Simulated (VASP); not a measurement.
Mn:

```
CELL_PARAMETERS angstrom
2.33246 0.00000 0.00000
0.00000 2.33246 0.00000
0.00000 0.00000 2.33246
ATOMIC_POSITIONS crystal
Mn 0.00000 0.00000 0.00000
```

| Property | Result |
| --- | --- |
| Program | VASP 6.6.1 |
| Task | relaxation of cell and atoms |
| Functional | RPBE |
| Potentials or basis | VASP PAW PBE potentials, release 64 (Mn_pv) |
| Cutoff | 600 eV |
| k mesh | 13 × 13 × 13 |
| Occupations | fermi-dirac, width 0.1 eV |
| Spin | no spin polarisation |

At the start: pressure -6.8 GPa; volume 12.69 Å³/atom.

**Question.** How do energy, volume and symmetry change on relaxing?

**Answer.** Over 3 steps the energy falls by 10.3 meV/atom and the volume is 12.22 Å³/atom (-3.7 %); space group Pm-3m (No. 221, to 0.05 Å).

The path:
```
step  energy change (eV)  largest force (eV/Å)  pressure (GPa)  volume (Å³)
   1              0.0000                0.0000           -6.79        12.69
   2              0.0027                0.0000            9.04        11.73
   3             -0.0103                0.0000            0.04        12.22
```

Final structure:
```yaml
crystal:
  lattice:
    - [2.30329, 0.00000, 0.00000]
    - [0.00000, 2.30329, 0.00000]
    - [0.00000, 0.00000, 2.30329]
  atoms:
    - { symbol: Mn, position: [0.00000, 0.00000, 0.00000] }
```

Caveat: the PAW data sets were made with another functional, which shifts forces and pressure a little; the run has no spin polarisation.

Time and hardware: the RPBE cell relaxation behind this took 23 s on one MPI rank of Intel Xeon Platinum 8259CL (Skylake/Cascade Lake). Command: `mpirun -np 1 vasp_std > vasp.out`. The host was shared, so the time is rough.
